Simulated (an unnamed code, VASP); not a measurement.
CaF in VASP and in the unnamed code

```
CELL_PARAMETERS angstrom
3.78510 0.00000 0.00000
0.00000 3.78510 0.00000
0.00000 0.00000 5.40544
ATOMIC_POSITIONS crystal
Ca 0.50000 0.50000 0.00000
Ca 0.00000 0.00000 0.00000
F 0.50000 0.50000 0.64238
F 0.50000 0.50000 0.35762
```

Alike in both runs: task relaxation of cell and atoms; functional PBE; k mesh 4 × 4 × 4; occupations gaussian, width 0.1 eV; no spin polarisation.

```csv
,VASP,unnamed code
version,VASP 6.6.1,unnamed code
potentials or method,"VASP PAW PBE potentials, release 64 (Ca_sv, F_h)","scalar-relativistic, plane waves, PAW"
plane-wave cutoff (eV),1350,420
valence electrons in the cell,34,34
```

VASP gave:

| Quantity | Value |
| --- | --- |
| gap on the k mesh at the Fermi level, each at its own relaxed structure (eV) | none |
| relaxed volume (Å³/atom) | 43.15 |
| relaxed length of the cell vector where the two differ most in proportion (Å) | 6.973 |

Q: Which values does the unnamed code return?

A: gap on the k mesh at the Fermi level, each at its own relaxed structure (eV): none; relaxed volume (Å³/atom): 54.04; relaxed length of the cell vector where the two differ most in proportion (Å): 7.595.

A gap of «none» marks a metal or a gap that the smearing closes. One of these differences is far larger than is usual between the two programs; its cause wasn't traced.

The k mesh is coarse, so the values compare programs but aren't converged. Noted on VASP's run: the volume moved by over 15 %.

Cost of the runs:

|  | VASP | unnamed code |
| --- | --- | --- |
| wall time | not given | 30 s |
| run on | 1 core | 1 thread |
| processor | Intel Xeon Platinum 8259CL (Skylake/Cascade Lake) | AMD EPYC 9R14 (Zen 4) |
| launch command | `mpirun -np 1 vasp_std > vasp.out` | `dft run input.yaml --threads 1 --pin off --max-ram 2560MiB --backend cpu --events-out ev --progress --plain --runs-dir out` |

Each run was timed once on a shared host, so it is rough. The unnamed code's time covers its whole relaxation, of 19 steps. The unnamed code was a development build.
